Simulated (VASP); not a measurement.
A run of VASP 6.6.1 is set up as follows.

The input INCAR:

```
PREC     = Accurate       # precision mode
ENCUT    = 600            # plane-wave cutoff, eV
EDIFF    = 1E-6           # SCF threshold, eV
ISMEAR   = 0              # smearing method
SIGMA    = 0.05           # smearing width, eV
LREAL    = F              # projectors in reciprocal space
LASPH    = T              # aspherical terms in the spheres
NELM     = 120            # most SCF steps
ALGO     = Normal         # electronic algorithm
ISIF     = 2              # what is computed and relaxed
LWAVE    = F              # write WAVECAR
LCHARG   = F              # write CHGCAR
NBANDS   = 35             # bands
GGA_COMPAT= F
```

Contents of KPOINTS:

```
Automatic mesh
0
Gamma
  6 6 6
```

POSCAR

```
Al2O3
1.0
    5.0580360461     -2.8706326459      0.0000000000
    5.0580360461      2.8706326459      0.0000000000
    0.0000000000      0.0000000000      4.8892922639
Al O
4 6
Direct
    0.9935659178      0.6710618245      0.9310641339
    0.3289381755      0.0064340822      0.9310641339
    0.6710618245      0.9935659178      0.4310641339
    0.0064340822      0.3289381755      0.4310641339
    0.7806750411      0.2193249589      0.4923186447
    0.8985870465      0.6593069174      0.5866465438
    0.3406930826      0.1014129535      0.5866465438
    0.6593069174      0.8985870465      0.0866465438
    0.1014129535      0.3406930826      0.0866465438
    0.2193249589      0.7806750411      0.9923186447
```

Potentials or basis: VASP PAW LDA potentials, release 64 (Al, O).

The run is started by

```sh
$ cat potpaw_LDA.64/Al/POTCAR potpaw_LDA.64/O/POTCAR > POTCAR
$ mpirun -np 1 vasp_std > vasp.out
```

Q: Estimate the band gap on the k mesh.

A: 3.52 eV.

Q: Predict the largest force.

A: 1.030 eV/Å.

Q: Predict the pressure.

A: -12.8 GPa.

Stress tensor (GPa, compression positive):
```
-20.49   0.00   0.00
  0.00 -13.25   0.00
  0.00   0.00  -4.77
```

Caveat: the cell differs from its parent crystal (strain +0.0500 x Voigt [1, 1, 0, 0, 0, 0]); the stress differs along the axes, from -20 to -5 GPa; forces of over 1 eV/Å act on the atoms, so gaps and moduli don't describe the material at rest. A k mesh can miss the band edges.

Run time: the LDA single point behind this (10 atoms in its input) needed 5.7 min (wall time) on one MPI rank of virtual AMD Turin. The host was shared, so the time is rough.
